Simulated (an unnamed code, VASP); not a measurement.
# Two plane-wave programs on MnSi

```
Mn Si
1.0
     3.76718    0.00000    0.00000
     0.00000    3.76718    0.00000
     0.00000    0.00000    3.23090
Mn Si
2 2
Direct
  0.00000 0.50000 0.49993
  0.50000 0.00000 0.50007
  0.00000 0.00000 0.00000
  0.50000 0.50000 0.00000
```

Alike in both runs: functional PBE; k mesh 6 × 6 × 4; occupations gaussian, width 0.1 eV; collinear spin.

The unnamed code relaxed the structure, and its values are those at the end. VASP's run is a single point on that final structure, the one shown.

```csv
,VASP,unnamed code
version,VASP 6.6.1,unnamed code
potentials or method,"VASP PAW PBE potentials, release 64 (Mn_pv, Si)","scalar-relativistic, plane waves, PAW"
plane-wave cutoff (eV),520,420
valence electrons in the cell,34,38
```

|  | VASP | unnamed code | unnamed code less VASP |
| --- | --- | --- | --- |
| gap on the k mesh at the Fermi level (eV) | none | none | - |
| pressure (GPa) | 0.0 | 0.1 | +0.06 |
| net moment per atom (μB) | 0.76 | 0.76 | 0.000 |
| size of the moment on the site where the two differ most (μB) | 1.54 | 1.50 | -0.043 |

Site moments also hang on the region over which each program counts them. A gap of «none» marks a metal or a gap that the smearing closes. With one functional, cell and mesh, what is left measures potentials, basis and numerics. VASP's potentials hold 34 valence electrons a cell and the unnamed code's 38, so a difference there can come from the potentials and not from the codes.

The k mesh is coarse, so the values compare programs but aren't converged.

Cost of the runs:

- unnamed code: 52 s of wall time on 1 thread of an Intel Xeon 6975P-C (Granite Rapids), started by `dft run input.yaml --threads 1 --pin off --max-ram 2560MiB --backend cpu --events-out ev --progress --plain --runs-dir out`.

Each time is that of a single run on a host shared with other jobs, which can slow it. The unnamed code's time covers its whole relaxation, of 16 steps. The unnamed code was a development build.
